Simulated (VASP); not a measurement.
# Pb (Im-3m) in VASP: a series of runs, part 2 of 2

VASP 6.6.1.

**5. Relaxation of cell and atoms, PBEsol, target pressure 2 GPa, at which the enthalpy is minimised**

This run uses another cell than the first one, of 31.03 Å³/atom.

INCAR reads:

```
SYSTEM = Pb
  ALGO = Normal
  EDIFF = 1E-7
  EDIFFG = -0.03
  ENCUT = 500
  GGA = PS
  GGA_COMPAT = .False.
  IBRION = 2
  ISIF = 3
  ISMEAR = 1
  LASPH = .True.
  LCHARG = .False.
  LREAL = .False.
  LWAVE = .False.
  NELM = 120
  NELMIN = 4
  NSW = 100
  PREC = Accurate
  PSTRESS = 20.0
  SIGMA = 0.15
```

KPOINTS reads:

```
k-points
0
Gamma
  12 12 12
  0 0 0
```

POSCAR reads:

```
Pb
1.0
   -1.9796600000      1.9796600000      1.9796600000
    1.9796600000     -1.9796600000      1.9796600000
    1.9796600000      1.9796600000     -1.9796600000
Pb
1
Direct
    0.0000000000      0.0000000000      0.0000000000
```

Potentials or basis: VASP PAW PBE potentials, release 64 (Pb_d).

Command:

```
> cat potpaw_PBE.64/Pb_d/POTCAR > POTCAR
> mpirun -np 1 vasp_std > vasp.out
```

OUTCAR:

```text
SYSTEM = Pb
   EDIFF = 1E-7
   EDIFFG = -0.03
   ENCUT = 500
   GGA = PS
   IBRION = 2
   ISIF = 3
   ISMEAR = 1
   LASPH = .True.
   LREAL = .False.
   NELM = 120
   NELMIN = 4
   NSW = 100
   PREC = Accurate
   PSTRESS = 20.0

 ion  position               nearest neighbor table
   1  0.000  0.000  0.000-

  LATTYP: Found a body centered cubic cell.
 ALAT       =     3.9593200000

  Lattice vectors:

 A1 = (  -1.9796600000,   1.9796600000,   1.9796600000)
 A2 = (   1.9796600000,  -1.9796600000,   1.9796600000)
 A3 = (   1.9796600000,   1.9796600000,  -1.9796600000)

Analysis of symmetry for initial positions (statically):
=====================================================================
 Subroutine PRICEL returns:
 Original cell was already a primitive cell.

 Routine SETGRP: Setting up the symmetry group for a
 body centered cubic supercell.

 Subroutine GETGRP returns: Found 48 space group operations
 (whereof 48 operations were pure point group operations)
 out of a pool of 48 trial point group operations.

The static configuration has the point symmetry O_h .

Analysis of symmetry for dynamics (positions and initial velocities):
=====================================================================
 Subroutine PRICEL returns:
 Original cell was already a primitive cell.

 Routine SETGRP: Setting up the symmetry group for a
 body centered cubic supercell.

 Subroutine GETGRP returns: Found 48 space group operations
 (whereof 48 operations were pure point group operations)
 out of a pool of 48 trial point group operations.

The dynamic configuration has the point symmetry O_h .

 Subroutine INISYM returns: Found 48 space group operations
 (whereof 48 operations are pure point group operations),
 and found     1 'primitive' translations

----------------------------------------------------------------------------------------

[... 128 lines left out ...]
   NGX = 13   NGY = 13   NGZ = 13

--------------------------------------- Ionic step        1  -------------------------------------------

 number of electron      14.0000002 magnetization

 Free energy of the ion-electron system (eV)
  ---------------------------------------------------
  ext. energy  EPLUGINS =         0.00000000
  ---------------------------------------------------
  free energy    TOTEN  =        -3.94816436 eV

  energy without entropy =       -3.94727917  energy(sigma->0) =       -3.94786929

------------------------ aborting loop because EDIFF is reached ----------------------------------------

  FORCE on cell =-STRESS in cart. coord.  units (eV):
  Direction    XX          YY          ZZ          XY          YZ          ZX
  --------------------------------------------------------------------------------------
  -------------------------------------------------------------------------------------
  Total       -0.3008214     -0.3008214     -0.3008214     -0.0000000      0.0000000     -0.0000000
  in kB      -15.5305722    -15.5305722    -15.5305722     -0.0000000      0.0000000     -0.0000000
  external PRESSURE =     -35.5305722 kB  Pullay stress =      20.0000000 kB
[... 61 lines left out ...]
--------------------------------------- Ionic step        3  -------------------------------------------

 number of electron      13.9999997 magnetization

 Free energy of the ion-electron system (eV)
  ---------------------------------------------------
  ext. energy  EPLUGINS =         0.00000000
  ---------------------------------------------------
  free energy    TOTEN  =        -3.94689798 eV

  energy without entropy =       -3.94676857  energy(sigma->0) =       -3.94685484

 E-fermi :   7.7366     XC(G=0): -10.6029

 val. band max:        7.7063304449   @ k =  -0.3333   0.3333   0.3333
 cond. band min:       7.7954603128   @ k =   0.5000   0.5000   0.4167
 fundamental gap:      0.0891298679
 Fermi energy:         7.7365841438

 k-point     1 :       0.0000    0.0000    0.0000
  band No.  band energies     occupation
      1      -9.3807      2.00000
      2      -9.3807      2.00000
      3      -9.3807      2.00000
      4      -9.0996      2.00000
      5      -9.0996      2.00000
      6      -4.4321      2.00000
      7      15.8465      0.00000
      8      15.8465      0.00000
      9      15.8465      0.00000
     10      18.8998      0.00000
     11      18.8998      0.00000
[... 309 lines left out ...]
 k-point    24 :       0.4167    0.0833    0.0833
  band No.  band energies     occupation
      1      -9.4595      2.00000
      2      -9.3619      2.00000
      3      -9.1140      2.00000
      4      -9.1058      2.00000
      5      -8.9793      2.00000
      6      -0.0482      2.00000
      7       3.7619      2.00000
      8       9.5786     -0.00000
      9      11.2861      0.00000
     10      17.9890      0.00000
     11      19.0154      0.00000

 [... further k-points ...]

------------------------ aborting loop because EDIFF is reached ----------------------------------------

  FORCE on cell =-STRESS in cart. coord.  units (eV):
  Direction    XX          YY          ZZ          XY          YZ          ZX
  --------------------------------------------------------------------------------------
  -------------------------------------------------------------------------------------
  Total        0.3603402      0.3603402      0.3603402      0.0000000     -0.0000000      0.0000000
  in kB       20.0840567     20.0840567     20.0840567      0.0000000     -0.0000000      0.0000000
  external PRESSURE =       0.0840567 kB  Pullay stress =      20.0000000 kB
[... 20 lines left out ...]
  energy  without entropy=       -3.9467685726  energy(sigma->0) =       -3.94685484

  enthalpy is  TOTEN    =        -3.5880659318 eV   P V=        0.3588320489

 reached required accuracy - stopping structural energy minimisation
```

CONTCAR:

```text
Pb
   1.00000000000000
    -1.9297628436546521    1.9297628436546521    1.9297628436546521
     1.9297628436546521   -1.9297628436546521    1.9297628436546521
     1.9297628436546521    1.9297628436546521   -1.9297628436546521
  Pb
     1
Direct
     0.0000000000000000    0.0000000000000000    0.0000000000000000

  0.00000000E+00  0.00000000E+00  0.00000000E+00
```

It took 80 s on 1 thread of Intel Xeon (Emerald Rapids), shared host; peak memory 0.18 GiB.

Results:

```
Free energy                                                : -3.9469 eV
Relaxed volume                                             : 28.75 Å³/atom
Relaxed cell                                               : a = 3.342 Å, b = 3.342 Å, c = 3.342 Å, α = 109.47°, β = 109.47°, γ = 109.47°
Space group after relaxing (to 0.1 Å)                      : Im-3m (No. 229)
Energy change on relaxing (the run minimises the enthalpy) : +1.3 meV/atom
Ionic steps                                                : 3
Pressure after relaxing                                    : 2.0 GPa
Band gap on the k mesh                                     : zero (bands 7 and 8 overlap by 10.35 eV)
```

The path:
| step | energy change (eV) | largest force (eV/Å) | pressure (GPa) | volume (Å³) |
| --- | --- | --- | --- | --- |
| 1 | 0.0000 | 0.0000 | -1.55 | 31.03 |
| 2 | 0.0132 | 0.0000 | 3.47 | 28.04 |
| 3 | 0.0013 | 0.0000 | 2.01 | 28.75 |

Final structure:
```xyz
1
Lattice="-1.9298 1.9298 1.9298 1.9298 -1.9298 1.9298 1.9298 1.9298 -1.9298" Properties=species:S:1:pos:R:3 pbc="T T T"
Pb    0.0000    0.0000    0.0000
```

Levels at points of the mesh, in eV from the Fermi level:
| k point | band 4 | band 5 | band 6 | band 7 | band 8 | band 9 | band 10 | band 11 |
| --- | --- | --- | --- | --- | --- | --- | --- | --- |
| (0.00, 0.00, 0.00) | -16.84 | -16.84 | -12.17 | 8.11 | 8.11 | 8.11 | 11.16 | 11.16 |
| (0.50, 0.00, 0.00) | -16.84 | -16.66 | -7.94 | -4.35 | 3.61 | 5.29 | 7.86 | 9.19 |
| (0.50, 0.50, 0.50) | -16.70 | -16.70 | -4.93 | -0.47 | -0.47 | -0.47 | 4.62 | 4.62 |

Caveat: the cell is relaxed towards a set pressure, so the run minimises the enthalpy, not the energy; the PAW data sets were made with another functional, which shifts forces and pressure a little; spin-orbit coupling is left out, which moves the levels of the heavy elements.

**6. Overview**

```csv
task,cell,gap on the mesh (eV),pressure (GPa)
single point,"a = 3.343 Å, angles 109.5°, 1 atom",none,2.0
single point,"a = 3.247 Å, angles 109.5°, 1 atom",none,7.9
single point,"a = 3.387 Å, angles 109.5°, 1 atom",none,0.0
relaxation of cell and atoms,"relaxed to 2 GPa from a = 3.429 Å, angles 109.5°, 1 atom",none,2.0
```

Alike in all rows: level PBEsol; potentials or basis VASP PAW PBE potentials, release 64 (Pb_d); no spin polarisation; k mesh 12 × 12 × 12; cutoff (eV) 500; smearing methfessel-paxton 0.15 eV.

Caveats: the PAW data sets were made with another functional, which shifts forces and pressure a little; spin-orbit coupling is left out, which moves the levels of the heavy elements; the cell stands under pressure (at least some runs); the cell is relaxed towards a set pressure, so the run minimises the enthalpy, not the energy (at least some runs).

Absolute energies hang on the potentials; compare differences alone.

The gap in the log of VASP goes by the Fermi energy; the results here count the filled bands.